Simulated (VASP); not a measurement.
Set up this calculation in VASP 6.6.1, as the native input.

| Property | Result |
| --- | --- |
| Task | single point |
| Functional | r2SCAN |
| Potentials or basis | VASP PAW PBE potentials, release 64 (Mg, Zn, O) |
| Cutoff | 520 eV |
| k mesh | 3 × 3 × 1 |
| Occupations | fermi-dirac, width 0.15 eV |
| Spin | no spin polarisation |
| Dipole correction | no |
| Further INCAR settings | ALGO = Normal; EDIFF = 1e-06; NBANDS = 31 |

The system is MgZn2O3.

```xyz
6
Lattice="3.0526 0.0000 0.0000 -1.5263 2.6436 0.0000 0.0000 0.0000 7.4520" Properties=species:S:1:pos:R:3 pbc="T T T"
Mg    0.0461    0.2900    0.1892
Zn    0.2664    1.9672    4.9610
Zn    1.5697    0.7364    2.6488
O    -0.3021    1.7531    1.4113
O     1.6807    0.6026    6.3557
O     0.0001    0.3688    3.8696
```

The input as run:

POSCAR

```
MgZn2O3
1.0
    3.0526000000      0.0000000000      0.0000000000
   -1.5263000000      2.6436300000      0.0000000000
    0.0000000000      0.0000000000      7.4520400000
Mg Zn O
1 2 3
Direct
    0.0699422055      0.1097101334      0.0253832508
    0.4593446762      0.7441404433      0.6657232114
    0.6535177599      0.2785745358      0.3554398527
    0.2326088013      0.6631446155      0.1893861278
    0.6645655573      0.2279498266      0.8528750517
    0.0697896434      0.1395059067      0.5192643893
```

INCAR.step1

```
PREC = Accurate ; ENCUT = 520
ISMEAR = -1 ; SIGMA = 0.15
LREAL = False ; LASPH = True
NELM = 60 ; NBANDS = 31
GGA = PE ; ALGO = Normal
EDIFF = 1E-4 ; LWAVE = True
LCHARG = False
```

INCAR.step2

```
PREC = Accurate ; ENCUT = 520
EDIFF = 1E-6 ; ISMEAR = -1
SIGMA = 0.15 ; LREAL = False
LASPH = True ; NELM = 60
ALGO = Normal ; ISIF = 2
LWAVE = False ; LCHARG = False
METAGGA = R2SCAN ; LMIXTAU = True
NBANDS = 31 ; ISTART = 1
```

KPOINTS

```
Automatic mesh
0
Gamma
  3 3 1
```

Potentials or basis: VASP PAW PBE potentials, release 64 (Mg, Zn, O).

Launch:

```console
$ cat potpaw_PBE.64/Mg/POTCAR potpaw_PBE.64/Zn/POTCAR potpaw_PBE.64/O/POTCAR > POTCAR
$ cp INCAR.step1 INCAR
$ mpirun -np 1 vasp_std > vasp.out
$ cp INCAR.step2 INCAR
$ mpirun -np 1 vasp_std > vasp.out
```

It gave:

The pressure is 6.5 GPa and the largest force is 2.025 eV/Å. The band gap on the k mesh is 1.73 eV, direct.

Caveat: the k points lie up to 0.84 Å⁻¹ apart; the PAW data sets were made with another functional, which shifts forces and pressure a little.

Wall time 3 min on 1 thread of AMD EPYC 7R13, with other jobs on the host, peak memory 0.15 GiB.
